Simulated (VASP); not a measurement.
# CdSe (F-43m) in VASP: single point with r2SCAN

Aim: the single point of CdSe with r2SCAN.

Everything below comes from runs of VASP 6.6.1. Logs are shortened: lines on timing, memory, paths and dates and some standing lists are left out, and cuts for length are marked.

**1. The cell of the first run**

It takes space group F-43m (No. 216, cubic). Conventional cell: a = 6.141 Å, b = 6.141 Å, c = 6.141 Å, α = 90.00°, β = 90.00°, γ = 90.00°. Within 3.5 Å of Cd (site symmetry -43m) lie 4 Se at 2.66 Å. Within 3.5 Å of Se (site symmetry -43m) lie 4 Cd at 2.66 Å.

**2. Single point, r2SCAN**

POSCAR

```
CdSe
1.0
    0.0000000000      3.0702711986      3.0702711986
    3.0702711986      0.0000000000      3.0702711986
    3.0702711986      3.0702711986      0.0000000000
Cd Se
1 1
Direct
    0.0000000000      0.0000000000      0.0000000000
    0.7500000000      0.7500000000      0.7500000000
```

INCAR.step1

```
PREC = Accurate
ENCUT = 550
ISMEAR = 0
SIGMA = 0.05
LREAL = F
LASPH = T
NELM = 120
NBANDS = 16
GGA = PE
ALGO = Normal
EDIFF = 1E-5
LWAVE = T
LCHARG = F
GGA_COMPAT = F
```

INCAR.step2

```
PREC = Accurate
ENCUT = 550
EDIFF = 1E-6
ISMEAR = 0
SIGMA = 0.05
LREAL = F
LASPH = T
NELM = 120
ALGO = Normal
ISIF = 2
LWAVE = F
LCHARG = T
METAGGA = R2SCAN
LMIXTAU = T
LELF = T
LVHAR = T
NBANDS = 16
ISTART = 1
GGA_COMPAT = F
```

KPOINTS

```
regular mesh
0
Gamma
  8 8 8
```

Potentials or basis: VASP PAW PBE potentials, release 64 (Cd, Se).

Run with:

```console
$ cat potpaw_PBE.64/Cd/POTCAR potpaw_PBE.64/Se/POTCAR > POTCAR
$ cp INCAR.step1 INCAR
$ mpirun -np 1 vasp_std > vasp.out
$ cp INCAR.step2 INCAR
$ mpirun -np 1 vasp_std > vasp.out
```

OUTCAR:

```text
PREC = Accurate
   ENCUT = 550
   EDIFF = 1E-6
   ISMEAR = 0
   LREAL = F
   LASPH = T
   NELM = 120
   ISIF = 2
   METAGGA = R2SCAN
   ISTART = 1

 ion  position               nearest neighbor table
   1  0.000  0.000  0.000-   2 2.66   2 2.66   2 2.66   2 2.66
   2  0.750  0.750  0.750-   1 2.66   1 2.66   1 2.66   1 2.66

  LATTYP: Found a face centered cubic cell.
 ALAT       =     6.1405423972

  Lattice vectors:

 A1 = (   0.0000000000,   3.0702711986,   3.0702711986)
 A2 = (   3.0702711986,   0.0000000000,   3.0702711986)
 A3 = (   3.0702711986,   3.0702711986,   0.0000000000)

Analysis of symmetry for initial positions (statically):
=====================================================================
 Subroutine PRICEL returns:
 Original cell was already a primitive cell.

 Routine SETGRP: Setting up the symmetry group for a
 face centered cubic supercell.

 Subroutine GETGRP returns: Found 24 space group operations
 (whereof 24 operations were pure point group operations)
 out of a pool of 48 trial point group operations.

The static configuration has the point symmetry T_d .

Analysis of symmetry for dynamics (positions and initial velocities):
=====================================================================
 Subroutine PRICEL returns:
 Original cell was already a primitive cell.

 Routine SETGRP: Setting up the symmetry group for a
 face centered cubic supercell.

 Subroutine GETGRP returns: Found 24 space group operations
 (whereof 24 operations were pure point group operations)
 out of a pool of 48 trial point group operations.

The dynamic configuration has the point symmetry T_d .

 Subroutine INISYM returns: Found 24 space group operations
 (whereof 24 operations are pure point group operations),
 and found     1 'primitive' translations

----------------------------------------------------------------------------------------

                                     Primitive cell

  volume of cell :      57.8842

  direct lattice vectors                    reciprocal lattice vectors
     0.000000000  3.070271199  3.070271199    -0.162852063  0.162852063  0.162852063
     3.070271199  0.000000000  3.070271199     0.162852063 -0.162852063  0.162852063
     3.070271199  3.070271199  0.000000000     0.162852063  0.162852063 -0.162852063

  length of vectors
     4.342019169  4.342019169  4.342019169     0.282068048  0.282068048  0.282068048

  position of ions in fractional coordinates (direct lattice)
     0.000000000  0.000000000  0.000000000
     0.750000000  0.750000000  0.750000000

  ion indices of the primitive-cell ions
   primitive index   ion index
                 1           1
                 2           2

----------------------------------------------------------------------------------------

 KPOINTS: regular mesh

Automatic generation of k-mesh.
 Grid dimensions read from file:
 generate k-points for:    8    8    8

 Generating k-lattice:

  Cartesian coordinates                     Fractional coordinates (reciprocal lattice)
    -0.020356508  0.020356508  0.020356508     0.125000000  0.000000000  0.000000000
     0.020356508 -0.020356508  0.020356508     0.000000000  0.125000000  0.000000000
     0.020356508  0.020356508 -0.020356508     0.000000000  0.000000000  0.125000000

  Length of vectors
     0.035258506  0.035258506  0.035258506

  Shift w.r.t. Gamma in fractional coordinates (k-lattice)
     0.000000000  0.000000000  0.000000000

 Subroutine IBZKPT returns following result:
 ===========================================

 Found     29 irreducible k-points:

 Following reciprocal coordinates:
            Coordinates               Weight
  0.000000  0.000000  0.000000      1.000000
  0.125000  0.000000  0.000000      8.000000
  0.250000  0.000000  0.000000      8.000000
  0.375000  0.000000  0.000000      8.000000
  0.500000  0.000000  0.000000      4.000000
  0.125000  0.125000  0.000000      6.000000
[... 16 lines left out ...]
  0.500000  0.250000  0.125000     48.000000
 -0.375000  0.250000  0.125000     24.000000
 [... further k-points ...]
   k-points           NKPTS =     29   k-points in BZ     NKDIM =     29   number of bands    NBANDS=     16
   number of dos      NEDOS =    301   number of ions     NIONS =      2
   total plane-waves  NPLWV =  46656
   dimension x,y,z NGX =    36 NGY =   36 NGZ =   36
   dimension x,y,z NGXF=    72 NGYF=   72 NGZF=   72
   ions per type =               1   1
   NGX,Y,Z   is equivalent  to a cutoff of  13.78, 13.78, 13.78 a.u.
   NGXF,Y,Z  is equivalent  to a cutoff of  27.57, 27.57, 27.57 a.u.
 SYSTEM =  unknown system
   PREC   = accura    normal or accurate (medium, high low for compatibility)
   ISTART =      1    job   : 0-new  1-cont  2-samecut
   ICHARG =      0    charge: 1-file 2-atom 10-const
   ISPIN  =      1    spin polarized calculation?
   LNONCOLLINEAR =      F non collinear calculations
   LSORBIT =      F    spin-orbit coupling
   LASPH  =      T    aspherical Exc in radial PAW
   ENCUT  =  550.0 eV  40.42 Ry    6.36 a.u.   8.30  8.30  8.30*2*pi/ulx,y,z
   NELM   =    120;   NELMIN=  2; NELMDL=  0     # of ELM steps
   EDIFF  = 0.1E-05   stopping-criterion for ELM
   LREAL  =      F    real-space projection
   EDIFFG = 0.1E-04   stopping-criterion for IOM
   NSW    =      0    number of steps for IOM
   IBRION =     -1    ionic relax: 0-MD 1-quasi-New 2-CG
   NFREE  =      0    steps in history (QN), initial steepest desc. (CG)
   ISIF   =      2    stress and relaxation
   ISYM   =      2    0-nonsym 1-usesym 2-fastsym
   POTIM  = 0.5000    time-step for ionic-motion
   TEBEG  =    0.0;   TEEND  =   0.0 temperature during run
   PSTRESS=    0.0 pullay stress
   NELECT =      18.0000    total number of electrons
   NUPDOWN=      -1.0000    fix difference up-down
   EMIN   =  10.00;   EMAX   =-10.00  energy-range for DOS
   EFERMI =   0.00;   METHOD = LEGACY
   ISMEAR =     0;   SIGMA  =   0.05  broadening in eV -4-tet -1-fermi 0-gaus
   EFERMI_NEDOS =   21; number of points for ismear=-14 and -15
   IALGO  =     38    algorithm
   IMIX   =      4    mixing-type and parameters
     AMIX     =   0.40;   BMIX     =  1.00
     AMIX_MAG =   1.60;   BMIX_MAG =  1.00
  volume/ion in A,a.u.               =      28.94       195.31
  Fermi-wavevector in a.u.,A,eV,Ry     =   1.109121  2.095935 16.737199  1.230149
  Thomas-Fermi vector in A             =   2.245657
   LORBIT       =      0    0 simple, 1 ext, 2 COOP (PROOUT), +10 PAW based schemes
   METAGGA = R2SCAN    functional components
   LHFCALC =     F    Hartree Fock is set to
   AEXX    =    0.0000 exact exchange contribution
   IVDW    =     0    specifies the selected vdW correction
   LEPSILON=     F    determine dielectric tensor
   LRPA    =     F    only Hartree local field effects (RPA)
 non-spin polarized calculation
 Gauss-broadening in eV      SIGMA  =   0.05
  energy-cutoff  :      550.00
  volume of cell :       57.88
 maximum number of plane-waves:      1719
 NGX is ok and might be reduce to    36

 number of electron      17.9999997 magnetization

 Free energy of the ion-electron system (eV)
  ---------------------------------------------------
  ext. energy  EPLUGINS =         0.00000000
  ---------------------------------------------------
  free energy    TOTEN  =       -35.91606095 eV

  energy without entropy =      -35.91606095  energy(sigma->0) =      -35.91606095

 E-fermi :   0.6195     XC(G=0):  -9.2914

 val. band max:        0.4193820054   @ k =   0.0000   0.0000   0.0000
 cond. band min:       1.4412194062   @ k =   0.0000   0.0000   0.0000
 fundamental gap:      1.0218374009
 Fermi energy:         0.6195132519

 k-point     1 :       0.0000    0.0000    0.0000
  band No.  band energies     occupation
      1     -12.4385      2.00000
      2      -7.6558      2.00000
      3      -7.6558      2.00000
      4      -7.6558      2.00000
      5      -7.2859      2.00000
      6      -7.2859      2.00000
[... 8 lines left out ...]
     15      12.0052      0.00000
     16      12.0052      0.00000

 k-point     2 :       0.1250    0.0000    0.0000
  band No.  band energies     occupation
      1     -12.3873      2.00000
      2      -7.6392      2.00000
      3      -7.6392      2.00000
      4      -7.6056      2.00000
      5      -7.2866      2.00000
      6      -7.2866      2.00000
[... 8 lines left out ...]
     15      11.2177      0.00000
     16      11.3604      0.00000

 k-point     3 :       0.2500    0.0000    0.0000
  band No.  band energies     occupation
      1     -12.2622      2.00000
      2      -7.6024      2.00000
      3      -7.6024      2.00000
      4      -7.4399      2.00000
      5      -7.2836      2.00000
      6      -7.2836      2.00000
[... 8 lines left out ...]
     15      10.9778      0.00000
     16      10.9778      0.00000

 k-point     4 :       0.3750    0.0000    0.0000
  band No.  band energies     occupation
      1     -12.1358      2.00000
      2      -7.5725      2.00000
      3      -7.5725      2.00000
      4      -7.2719      2.00000
      5      -7.2719      2.00000
      6      -7.1712      2.00000
[... 8 lines left out ...]
     15      11.9053      0.00000
     16      11.9053      0.00000
[... 324 lines left out ...]
 k-point    22 :       0.3750    0.2500    0.1250
  band No.  band energies     occupation
      1     -12.1697      2.00000
      2      -7.5614      2.00000
      3      -7.5420      2.00000
      4      -7.3874      2.00000
      5      -7.2761      2.00000
      6      -7.2408      2.00000
[... 8 lines left out ...]
     15      12.4838      0.00000
     16      13.6133      0.00000

 k-point    23 :       0.5000    0.2500    0.1250
  band No.  band energies     occupation
      1     -12.0694      2.00000
      2      -7.5318      2.00000
      3      -7.5159      2.00000
      4      -7.3271      2.00000
      5      -7.2648      2.00000
      6      -7.0544      2.00000
[... 8 lines left out ...]
     15      12.8641      0.00000
     16      13.5140      0.00000

 k-point    24 :      -0.3750    0.2500    0.1250
  band No.  band energies     occupation
      1     -12.0280      2.00000
      2      -7.5252      2.00000
      3      -7.5044      2.00000
      4      -7.3034      2.00000
      5      -7.2702      2.00000
      6      -6.9203      2.00000
[... 8 lines left out ...]
     15      12.5938      0.00000
     16      13.5936      0.00000

 [... further k-points ...]

------------------------ aborting loop because EDIFF is reached ----------------------------------------

  FORCE on cell =-STRESS in cart. coord.  units (eV):
  Direction    XX          YY          ZZ          XY          YZ          ZX
  --------------------------------------------------------------------------------------
  -------------------------------------------------------------------------------------
  Total        0.0142937      0.0142937      0.0142937      0.0000000     -0.0000000     -0.0000000
  in kB        0.3956358      0.3956358      0.3956358      0.0000000     -0.0000000     -0.0000000
  external PRESSURE =       0.3956358 kB  Pullay stress =       0.0000000 kB

 VOLUME and BASIS-vectors are now :
 -----------------------------------------------------------------------------
  energy-cutoff  :      550.00
  volume of cell :       57.88
      direct lattice vectors                 reciprocal lattice vectors
     0.000000000  3.070271199  3.070271199    -0.162852063  0.162852063  0.162852063
     3.070271199  0.000000000  3.070271199     0.162852063 -0.162852063  0.162852063
     3.070271199  3.070271199  0.000000000     0.162852063  0.162852063 -0.162852063

 POSITION                                       TOTAL-FORCE (eV/Angst)
 -----------------------------------------------------------------------------------
      0.00000      0.00000      0.00000        -0.000000     -0.000000     -0.000000
      4.60541      4.60541      4.60541         0.000000      0.000000      0.000000
 -----------------------------------------------------------------------------------
    total drift:                               -0.000000     -0.000000     -0.000000

  FREE ENERGIE OF THE ION-ELECTRON SYSTEM (eV)
  ---------------------------------------------------
  free  energy   TOTEN  =       -35.9160609528 eV

  energy  without entropy=      -35.9160609528  energy(sigma->0) =      -35.91606095
```

It took 2 min on 1 thread of Intel Xeon 8481C, shared host; peak memory 0.22 GiB.

What came out:

```yaml
Free_energy: -35.9161 eV
Pressure: 0.0 GPa
Band_gap_on_the_k_mesh: 1.02 eV
```

Caveat: the PAW data sets were made with another functional, which shifts forces and pressure a little.
